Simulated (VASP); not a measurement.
Set up this calculation in VASP 6.6.1, as the native input.

```yaml
Task: single point
Functional: LDA
Potentials_or_basis: VASP PAW LDA potentials, release 64 (W_sv)
Cutoff: 500 eV
k_mesh: 22 × 22 × 22
Occupations: fermi-dirac, width 0.05 eV
Spin: no spin polarisation
Dipole_correction: no
Further_INCAR_settings: ALGO = Normal; EDIFF = 1e-06; NBANDS = 13
```

The structure of W lies in POSCAR:

```
W
1.0
   -1.5676573447      1.5676573447      1.5676573447
    1.5676573447     -1.5676573447      1.5676573447
    1.5676573447      1.5676573447     -1.5676573447
W
1
Direct
    0.0000000000      0.0000000000      0.0000000000
```

The input as run:

INCAR

```
SYSTEM = W
ALGO = Normal
EDIFF = 1E-6
ENCUT = 500
GGA = CA
GGA_COMPAT = .False.
ISIF = 2
ISMEAR = -1
LASPH = .True.
LCHARG = .False.
LREAL = .False.
LWAVE = .False.
NBANDS = 13
NELM = 120
PREC = Accurate
SIGMA = 0.05
```

KPOINTS

```
k-points
0
Gamma
  22 22 22
  0 0 0
```

Potentials or basis: VASP PAW LDA potentials, release 64 (W_sv).

Command:

```console
$ cat potpaw_LDA.64/W_sv/POTCAR > POTCAR
$ mpirun -np 1 vasp_std > vasp.out
```

Results of the run:

The pressure is 1.9 GPa. The band gap on the k mesh is zero (bands 7 and 8 overlap by 6.66 eV).

Caveat: spin-orbit coupling is left out, which moves the levels of the heavy elements.

Run time: 39 s on 1 thread of Intel Xeon 8481C, on a shared host, peak memory 0.17 GiB.
